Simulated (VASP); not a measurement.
# P (Cmce) in VASP: notebook

Aim: see how the results for P move with the level of theory and the settings. Levels: PBEsol+D3(BJ), revPBE. Tasks: single point.

Program: VASP 6.6.1. These are calculated values, not measurements. Logs are shortened: lines on timing, memory, paths and dates and some standing lists are left out, and cuts for length are marked.

## (1) The cell of the first run

It takes space group Cmce (No. 64, orthorhombic). Conventional cell: a = 3.251 Å, b = 10.782 Å, c = 4.482 Å, α = 90.00°, β = 90.00°, γ = 90.00°. P (site symmetry m) has 3 P at 2.17 to 2.22 Å within 2.9 Å.

## (2) Single point, PBEsol+D3(BJ)

INCAR reads:

```
SYSTEM = P
PREC = Accurate ; ENCUT = 520
EDIFF = 1E-6 ; ISMEAR = -1
SIGMA = 0.05 ; LREAL = .FALSE.
LASPH = .TRUE. ; NELM = 80
ALGO = Normal ; ISIF = 2
LWAVE = .FALSE. ; LCHARG = .FALSE.
GGA = PS ; IVDW = 12
NBANDS = 18
```

KPOINTS reads:

```
regular mesh
0
G
  8 8 6
  0 0 0
```

POSCAR reads:

```
P
1.0
    1.6254735952     -5.3911768097      0.0000000000
    1.6254735952      5.3911768097      0.0000000000
    0.0000000000      0.0000000000      4.4822275814
P
4
Direct
    0.9041431300      0.0958568700      0.5888151700
    0.0958568700      0.9041431300      0.4111848300
    0.5958568700      0.4041431300      0.0888151700
    0.4041431300      0.5958568700      0.9111848300
```

Potentials or basis: VASP PAW PBE potentials, release 64 (P).

The run is started by

```console
cat potpaw_PBE.64/P/POTCAR > POTCAR
mpirun -np 1 vasp_std > vasp.out
```

OUTCAR:

```text
SYSTEM = P
   PREC = Accurate
   ENCUT = 520
   EDIFF = 1E-6
   ISMEAR = -1
   LREAL = .FALSE.
   LASPH = .TRUE.
   NELM = 80
   ISIF = 2
   GGA = PS
   IVDW = 12
 IVDW          = 12

 ion  position               nearest neighbor table
   1  0.904  0.096  0.589-   4 2.17   4 2.17   2 2.22
   2  0.096  0.904  0.411-   3 2.17   3 2.17   1 2.22
   3  0.596  0.404  0.089-   2 2.17   2 2.17   4 2.22
   4  0.404  0.596  0.911-   1 2.17   1 2.17   3 2.22

  LATTYP: Found a base centered orthorhombic cell.
 ALAT       =     3.2509471904
 B/A-ratio  =     3.3166806435
 C/A-ratio  =     1.3787451222

  Lattice vectors:

 A1 = (   1.6254735952,  -5.3911768097,   0.0000000000)
 A2 = (   1.6254735952,   5.3911768097,   0.0000000000)
 A3 = (   0.0000000000,   0.0000000000,   4.4822275814)

Analysis of symmetry for initial positions (statically):
=====================================================================
 Subroutine PRICEL returns:
 Original cell was already a primitive cell.

 Routine SETGRP: Setting up the symmetry group for a
 base centered orthorhombic supercell.

 Subroutine GETGRP returns: Found  8 space group operations
 (whereof  4 operations were pure point group operations)
 out of a pool of  8 trial point group operations.

The static configuration has the point symmetry C_2h.
 The point group associated with its full space group is D_2h.

Analysis of symmetry for dynamics (positions and initial velocities):
=====================================================================
 Subroutine PRICEL returns:
 Original cell was already a primitive cell.

 Routine SETGRP: Setting up the symmetry group for a
 base centered orthorhombic supercell.

 Subroutine GETGRP returns: Found  8 space group operations
 (whereof  4 operations were pure point group operations)
 out of a pool of  8 trial point group operations.

The dynamic configuration has the point symmetry C_2h.
 The point group associated with its full space group is D_2h.

 Subroutine INISYM returns: Found  8 space group operations
 (whereof  4 operations are pure point group operations),
 and found     1 'primitive' translations

----------------------------------------------------------------------------------------

                                     Primitive cell

  volume of cell :      78.5575

  direct lattice vectors                    reciprocal lattice vectors
     1.625473595 -5.391176810  0.000000000     0.307602659 -0.092744129  0.000000000
     1.625473595  5.391176810  0.000000000     0.307602659  0.092744129  0.000000000
     0.000000000  0.000000000  4.482227581     0.000000000  0.000000000  0.223103352

  length of vectors
     5.630892629  5.630892629  4.482227581     0.321280048  0.321280048  0.223103352

  position of ions in fractional coordinates (direct lattice)
     0.904143130  0.095856870  0.588815170
     0.095856870  0.904143130  0.411184830
     0.595856870  0.404143130  0.088815170
     0.404143130  0.595856870  0.911184830

  ion indices of the primitive-cell ions
   primitive index   ion index
                 1           1
                 2           2
                 3           3
                 4           4

----------------------------------------------------------------------------------------

 KPOINTS: regular mesh

Automatic generation of k-mesh.
 Grid dimensions read from file:
 generate k-points for:    8    8    6

 Generating k-lattice:

  Cartesian coordinates                     Fractional coordinates (reciprocal lattice)
     0.038450332 -0.011593016  0.000000000     0.125000000  0.000000000  0.000000000
     0.038450332  0.011593016  0.000000000     0.000000000  0.125000000  0.000000000
     0.000000000  0.000000000  0.037183892     0.000000000  0.000000000  0.166666667

  Length of vectors
     0.040160006  0.040160006  0.037183892

  Shift w.r.t. Gamma in fractional coordinates (k-lattice)
     0.000000000  0.000000000  0.000000000

 Subroutine IBZKPT returns following result:
 ===========================================

 Found     84 irreducible k-points:

[... 44 lines left out ...]

 E-fermi :   6.2884     XC(G=0):  -9.7608

 val. band max:        6.2657021627   @ k =   0.5000   0.5000   0.0000
 cond. band min:       6.2981734346   @ k =   0.5000   0.5000   0.0000
 fundamental gap:      0.0324712719
 Fermi energy:         6.2883913019

 k-point     1 :       0.0000    0.0000    0.0000
  band No.  band energies     occupation
      1      -9.9229      2.00000
      2      -7.0249      2.00000
      3      -3.6435      2.00000
      4      -0.8123      2.00000
      5       1.0918      2.00000
      6       1.4575      2.00000
[... 10 lines left out ...]
     17      13.0832      0.00000
     18      13.6411      0.00000

 k-point     2 :       0.1250    0.0000    0.0000
  band No.  band energies     occupation
      1      -9.7235      2.00000
      2      -6.8379      2.00000
      3      -3.7173      2.00000
      4      -0.6338      2.00000
      5       1.0338      2.00000
      6       1.1254      2.00000
[... 10 lines left out ...]
     17      12.0328      0.00000
     18      13.1257      0.00000

 k-point     3 :       0.2500    0.0000    0.0000
  band No.  band energies     occupation
      1      -9.1319      2.00000
      2      -6.2770      2.00000
      3      -4.2267      2.00000
      4      -0.5378      2.00000
      5      -0.1359      2.00000
      6      -0.0008      2.00000
[... 10 lines left out ...]
     17      11.7649      0.00000
     18      12.9373      0.00000

 k-point     4 :       0.3750   -0.0000    0.0000
  band No.  band energies     occupation
      1      -8.1706      2.00000
      2      -5.4478      2.00000
      3      -5.3437      2.00000
      4      -2.4085      2.00000
      5      -0.0352      2.00000
      6       0.4679      2.00000
[... 375 lines left out ...]
      4      -1.0198      2.00000
      5       0.9443      2.00000
      6       1.6992      2.00000
[... 10 lines left out ...]
     17      13.5517      0.00000
     18      13.8680      0.00000

 k-point    23 :       0.1250    0.0000    0.1667
  band No.  band energies     occupation
      1      -9.5757      2.00000
      2      -7.0835      2.00000
      3      -3.6770      2.00000
      4      -0.8978      2.00000
      5       0.8410      2.00000
      6       0.9305      2.00000
[... 10 lines left out ...]
     17      12.8385      0.00000
     18      13.3428      0.00000

 k-point    24 :       0.2500    0.0000    0.1667
  band No.  band energies     occupation
      1      -8.9881      2.00000
      2      -6.5442      2.00000
      3      -4.0387      2.00000
      4      -1.0309      2.00000
      5      -0.2788      2.00000
      6       0.2157      2.00000
[... 10 lines left out ...]
     17      11.8031      0.00000
     18      13.0508      0.00000

 [... further k-points ...]

------------------------ aborting loop because EDIFF is reached ----------------------------------------

 Edisp (eV)   -1.14110

 E8    (eV) :    -0.6761

  FORCE on cell =-STRESS in cart. coord.  units (eV):
  Direction    XX          YY          ZZ          XY          YZ          ZX
  --------------------------------------------------------------------------------------
  -------------------------------------------------------------------------------------
  Total       0.31627    -0.10760     0.07446     0.00000     0.00000     0.00000
  in kB       6.45032    -2.19450     1.51852     0.00000     0.00000     0.00000
  external pressure =        1.92 kB  Pullay stress =        0.00 kB

 VOLUME and BASIS-vectors are now :
 -----------------------------------------------------------------------------
  energy-cutoff  :      520.00
  volume of cell :       78.56
      direct lattice vectors                 reciprocal lattice vectors
     1.625473595 -5.391176810  0.000000000     0.307602659 -0.092744129  0.000000000
     1.625473595  5.391176810  0.000000000     0.307602659  0.092744129  0.000000000
     0.000000000  0.000000000  4.482227581     0.000000000  0.000000000  0.223103352

 POSITION                                       TOTAL-FORCE (eV/Angst)
 -----------------------------------------------------------------------------------
      1.62547     -4.35761      2.63920         0.000000      0.402695     -0.493900
      1.62547      4.35761      1.84302         0.000000     -0.402695      0.493900
      1.62547     -1.03356      0.39809         0.000000     -0.402695     -0.493900
      1.62547      1.03356      4.08414         0.000000      0.402695      0.493900
 -----------------------------------------------------------------------------------
    total drift:                               -0.000000      0.000000      0.000000

  FREE ENERGIE OF THE ION-ELECTRON SYSTEM (eV)
  ---------------------------------------------------
  free  energy   TOTEN  =       -24.0942743000 eV

  energy  without entropy=      -24.0934946371  energy(sigma->0) =      -24.09388447
```

Run time: 92 s. Hardware: 1 thread of Intel Xeon Platinum 8375C at 2.90GHz (Ice Lake), shared host; peak memory 0.27 GiB.

Results:

| Property | Result |
| --- | --- |
| Free energy | -24.0943 eV |
| Pressure | 0.2 GPa |
| Largest force | 0.637 eV/Å |
| Band gap on the k mesh | 0.03 eV |
| Dispersion energy per atom | -0.285 eV |

Forces on the atoms (eV/Å):
```
P    0.000  0.403 -0.494
P    0.000 -0.403  0.494
P    0.000 -0.403 -0.494
P    0.000  0.403  0.494
```

Stress tensor (GPa, compression positive):
```
 0.65  0.00  0.00
 0.00 -0.22  0.00
 0.00  0.00  0.15
```

Levels at points of the mesh, in eV from the valence-band top:
```
           k point  band 6  band 7  band 8  band 9  band 10  band 11  band 12  band 13  band 14  band 15
(0.00, 0.00, 0.00)   -4.81   -4.19   -2.96   -2.62    -1.28     0.47     0.92     1.93     2.92     5.62
(0.50, 0.00, 0.00)   -5.79   -3.51   -3.51   -2.75    -2.75     0.57     0.57     1.35     1.35     3.35
(0.50, 0.50, 0.00)   -5.44   -4.29   -2.44   -1.66     0.00     0.03     0.71     2.21     2.80     4.99
(0.00, 0.00, 0.50)   -4.62   -3.36   -3.36   -1.69    -1.69     1.50     1.50     2.94     2.94     4.74
(0.50, 0.00, 0.50)   -5.90   -5.49   -5.49   -1.87    -1.87     1.57     1.57     3.48     3.48     4.91
(0.50, 0.50, 0.50)   -3.39   -2.86   -2.86   -2.00    -2.00     1.39     1.39     2.60     2.60     3.21
```

Caveat: the PAW data sets were made with another functional, which shifts forces and pressure a little.

## (3) Single point, revPBE

INCAR reads:

```
SYSTEM = P
PREC     = Accurate       ! precision mode
ENCUT    = 520            ! plane-wave cutoff, eV
EDIFF    = 1E-7           ! SCF threshold, eV
ISMEAR   = -1             ! smearing method
SIGMA    = 0.05           ! smearing width, eV
LREAL    = .FALSE.        ! projectors in reciprocal space
LASPH    = .TRUE.         ! aspherical terms in the spheres
NELM     = 60             ! most SCF steps
ALGO     = Normal         ! electronic algorithm
ISIF     = 2              ! what is computed and relaxed
LWAVE    = .FALSE.        ! write WAVECAR
LCHARG   = .FALSE.        ! write CHGCAR
GGA      = RE             ! functional
NBANDS   = 18             ! bands
```

KPOINTS reads:

```
Automatic mesh
0
G
  8 8 6
  0 0 0
```

POSCAR is that of step 2.

Potentials or basis: VASP PAW PBE potentials, release 64 (P).

The run is started by

```console
cat potpaw_PBE.64/P/POTCAR > POTCAR
mpirun -np 1 vasp_std > vasp.out
```

Run time: 2.1 min. Hardware: 1 thread of Intel Xeon Platinum 8375C at 2.90GHz (Ice Lake), shared host; peak memory 0.27 GiB.

Results (log left out):

```yaml
Free_energy: -20.2519 eV
Pressure: 6.3 GPa
Largest_force: 0.648 eV/Å
Band_gap_on_the_k_mesh: 0.09 eV
```

Forces on the atoms (eV/Å):
```
P    0.000  0.410 -0.502
P    0.000 -0.410  0.502
P    0.000 -0.410 -0.502
P    0.000  0.410  0.502
```

Stress tensor (GPa, compression positive):
```
7.08 0.00 0.00
0.00 5.54 0.00
0.00 0.00 6.34
```

Levels at points of the mesh, in eV from the valence-band top:
| k point | band 8 | band 9 | band 10 | band 11 | band 12 | band 13 |
| --- | --- | --- | --- | --- | --- | --- |
| (0.00, 0.00, 0.00) | -2.91 | -2.64 | -1.29 | 0.54 | 0.99 | 1.98 |
| (0.50, 0.00, 0.00) | -3.52 | -2.75 | -2.75 | 0.67 | 0.67 | 1.45 |
| (0.50, 0.50, 0.00) | -2.48 | -1.66 | 0.00 | 0.09 | 0.77 | 2.24 |
| (0.00, 0.00, 0.50) | -3.38 | -1.71 | -1.71 | 1.55 | 1.55 | 2.95 |
| (0.50, 0.00, 0.50) | -5.47 | -1.88 | -1.88 | 1.65 | 1.65 | 3.50 |
| (0.50, 0.50, 0.50) | -2.88 | -2.00 | -2.00 | 1.46 | 1.46 | 2.70 |

Caveat: the cell stands under pressure; the PAW data sets were made with another functional, which shifts forces and pressure a little. A k mesh can miss the band edges.

## (4) Single point, PBEsol+D3(BJ)

This run uses another cell than the first one, of 20.05 Å³/atom.

INCAR reads:

```
PREC = Accurate
ENCUT = 520
EDIFF = 1E-6
ISMEAR = -1
SIGMA = 0.05
LREAL = F
LASPH = T
NELM = 100
ALGO = Normal
ISIF = 2
LWAVE = F
LCHARG = F
GGA = PS
IVDW = 12
NBANDS = 18
```

KPOINTS reads:

```
regular mesh
0
Gamma
  8 8 6
```

POSCAR reads:

```
P
1.0
    1.6366841122     -5.4283585144      0.0000000000
    1.6366841122      5.4283585144      0.0000000000
    0.0000000000      0.0000000000      4.5131404726
P
4
Direct
    0.9041431300      0.0958568700      0.5888151700
    0.0958568700      0.9041431300      0.4111848300
    0.5958568700      0.4041431300      0.0888151700
    0.4041431300      0.5958568700      0.9111848300
```

The run is started by

```console
cat potpaw_PBE.64/P/POTCAR > POTCAR
mpirun -np 1 vasp_std > vasp.out
```

Run time: 93 s. Hardware: 1 thread of Intel Xeon Platinum 8375C at 2.90GHz (Ice Lake), shared host; peak memory 0.27 GiB.

It converged, with:

* Free energy: -24.0880 eV
* Pressure: -1.4 GPa
* Largest force: 0.447 eV/Å
* Band gap on the k mesh: 0.01 eV
* Dispersion energy per atom: -0.279 eV

Forces in eV/Å, atoms in the order of the input:
```
P    0.000  0.253 -0.368
P    0.000 -0.253  0.368
P    0.000 -0.253 -0.368
P    0.000  0.253  0.368
```

Stress tensor (GPa, compression positive):
```
-1.45  0.00  0.00
 0.00 -1.49  0.00
 0.00  0.00 -1.38
```

Levels at points of the mesh, in eV from the valence-band top:
```
           k point  band 8  band 9  band 10  band 11  band 12  band 13
(0.00, 0.00, 0.00)   -2.91   -2.62    -1.28     0.47     0.91     1.86
(0.50, 0.00, 0.00)   -3.48   -2.74    -2.74     0.56     0.56     1.35
(0.50, 0.50, 0.00)   -2.45   -1.66     0.00     0.01     0.68     2.11
(0.00, 0.00, 0.50)   -3.34   -1.70    -1.70     1.42     1.42     2.88
(0.50, 0.00, 0.50)   -5.44   -1.87    -1.87     1.55     1.55     3.41
(0.50, 0.50, 0.50)   -2.85   -2.02    -2.02     1.35     1.35     2.53
```

Caveat: the PAW data sets were made with another functional, which shifts forces and pressure a little.

## (5) Single point, revPBE

This run uses another cell than the first one, of 20.05 Å³/atom.

INCAR reads:

```
SYSTEM = P
PREC = Accurate ; ENCUT = 520
EDIFF = 1E-6 ; ISMEAR = -1
SIGMA = 0.05 ; LREAL = .False.
LASPH = .True. ; NELM = 100
ALGO = Normal ; ISIF = 2
LWAVE = .False. ; LCHARG = .True.
GGA = RE ; LELF = .True.
LVHAR = .True. ; NBANDS = 18
```

KPOINTS reads:

```
regular mesh
0
Gamma
  8 8 6
  0 0 0
```

POSCAR is that of step 4.

The run is started by

```console
cat potpaw_PBE.64/P/POTCAR > POTCAR
mpirun -np 1 vasp_std > vasp.out
```

It took 1.7 min on 1 thread of Intel Xeon Platinum 8375C at 2.90GHz (Ice Lake), shared host; peak memory 0.27 GiB.

The run converged. Its results:

| Item | Value |
| --- | --- |
| Free energy | -20.3072 eV |
| Pressure | 4.5 GPa |
| Largest force | 0.457 eV/Å |
| Band gap on the k mesh | 0.13 eV |

Forces in eV/Å, atoms in the order of the input:
```
P    0.000  0.261 -0.376
P    0.000 -0.261  0.376
P    0.000 -0.261 -0.376
P    0.000  0.261  0.376
```

Stress tensor (GPa, compression positive):
```
4.78 0.00 0.00
0.00 4.08 0.00
0.00 0.00 4.60
```

Levels at points of the mesh, in eV from the valence-band top:
| k point | band 6 | band 7 | band 8 | band 9 | band 10 | band 11 | band 12 | band 13 | band 14 | band 15 |
| --- | --- | --- | --- | --- | --- | --- | --- | --- | --- | --- |
| (0.00, 0.00, 0.00) | -4.91 | -4.14 | -2.83 | -2.61 | -1.25 | 0.56 | 1.01 | 1.95 | 2.86 | 5.50 |
| (0.50, 0.00, 0.00) | -5.69 | -3.46 | -3.46 | -2.70 | -2.70 | 0.68 | 0.68 | 1.48 | 1.48 | 3.36 |
| (0.50, 0.50, 0.00) | -5.48 | -4.23 | -2.45 | -1.62 | 0.00 | 0.13 | 0.78 | 2.19 | 2.75 | 5.12 |
| (0.00, 0.00, 0.50) | -4.47 | -3.33 | -3.33 | -1.69 | -1.69 | 1.50 | 1.50 | 2.92 | 2.92 | 4.65 |
| (0.50, 0.00, 0.50) | -5.77 | -5.39 | -5.39 | -1.85 | -1.85 | 1.67 | 1.67 | 3.46 | 3.46 | 4.99 |
| (0.50, 0.50, 0.50) | -3.36 | -2.84 | -2.84 | -1.99 | -1.99 | 1.44 | 1.44 | 2.66 | 2.66 | 3.18 |

Caveat: the cell stands under pressure; the PAW data sets were made with another functional, which shifts forces and pressure a little. A k mesh can miss the band edges.

## (6) Single point, PBEsol+D3(BJ)

This run uses another cell than the first one, of 20.46 Å³/atom.

INCAR reads:

```
PREC = Accurate
ENCUT = 520
EDIFF = 1E-7
ISMEAR = -1
SIGMA = 0.05
LREAL = F
LASPH = T
NELM = 60
ALGO = Normal
ISIF = 2
LWAVE = F
LCHARG = F
GGA = PS
IVDW = 12
NBANDS = 18
```

KPOINTS reads:

```
Automatic mesh
0
Gamma
  8 8 6
```

POSCAR reads:

```
P
1.0
    1.6477431241     -5.4650377251      0.0000000000
    1.6477431241      5.4650377251      0.0000000000
    0.0000000000      0.0000000000      4.5436355900
P
4
Direct
    0.9041431300      0.0958568700      0.5888151700
    0.0958568700      0.9041431300      0.4111848300
    0.5958568700      0.4041431300      0.0888151700
    0.4041431300      0.5958568700      0.9111848300
```

Potentials or basis: VASP PAW PBE potentials, release 64 (P).

The run is started by

```console
cat potpaw_PBE.64/P/POTCAR > POTCAR
mpirun -np 1 vasp_std > vasp.out
```

Wall time 1.9 min (1 thread of Intel Xeon Platinum 8375C at 2.90GHz (Ice Lake), shared host); peak memory 0.28 GiB.

The run converged. Its results:

```yaml
Free_energy: -24.0659 eV
Pressure: -2.9 GPa
Largest_force: 0.276 eV/Å
Band_gap_on_the_k_mesh: 0.02 eV
Dispersion_energy_per_atom: -0.274 eV
```

Forces in eV/Å, atoms in the order of the input:
```
P    0.000  0.115 -0.251
P    0.000 -0.115  0.251
P    0.000 -0.115 -0.251
P    0.000  0.115  0.251
```

Stress tensor (GPa, compression positive):
```
-3.32  0.00  0.00
 0.00 -2.63  0.00
 0.00  0.00 -2.76
```

Levels at points of the mesh, in eV from the valence-band top:
```
           k point  band 7  band 8  band 9  band 10  band 11  band 12  band 13  band 14
(0.00, 0.00, 0.00)   -4.10   -2.85   -2.59    -1.25     0.49     0.91     1.82     2.78
(0.50, 0.00, 0.00)   -3.44   -3.44   -2.71    -2.71     0.56     0.56     1.37     1.37
(0.50, 0.50, 0.00)   -4.20   -2.43   -1.63     0.00     0.02     0.67     2.05     2.67
(0.00, 0.00, 0.50)   -3.31   -3.31   -1.70    -1.70     1.35     1.35     2.84     2.84
(0.50, 0.00, 0.50)   -5.38   -5.38   -1.85    -1.85     1.56     1.56     3.37     3.37
(0.50, 0.50, 0.50)   -2.82   -2.82   -2.02    -2.02     1.32     1.32     2.47     2.47
```

Caveat: the PAW data sets were made with another functional, which shifts forces and pressure a little.

## (7) The runs side by side

```tsv
level	cell	gap on the mesh (eV)	pressure (GPa)	largest force (eV/Å)
PBEsol+D3(BJ)	a = 5.631, b = 5.631, c = 4.482 Å, angles 90.0, 90.0, 146.4°, 4 atoms	0.03	0.2	0.64
revPBE	a = 5.631, b = 5.631, c = 4.482 Å, angles 90.0, 90.0, 146.4°, 4 atoms	0.09	6.3	0.65
PBEsol+D3(BJ)	a = 5.670, b = 5.670, c = 4.513 Å, angles 90.0, 90.0, 146.4°, 4 atoms	0.01	-1.4	0.45
revPBE	a = 5.670, b = 5.670, c = 4.513 Å, angles 90.0, 90.0, 146.4°, 4 atoms	0.13	4.5	0.46
PBEsol+D3(BJ)	a = 5.708, b = 5.708, c = 4.544 Å, angles 90.0, 90.0, 146.4°, 4 atoms	0.02	-2.9	0.28
```

Alike in all rows: task single point; potentials or basis VASP PAW PBE potentials, release 64 (P); no spin polarisation; k mesh 8 × 8 × 6; cutoff (eV) 520; smearing fermi-dirac 0.05 eV.

Caveats: the PAW data sets were made with another functional, which shifts forces and pressure a little; the cell stands under pressure (at least some runs).

Absolute energies hang on the potentials; compare differences alone.
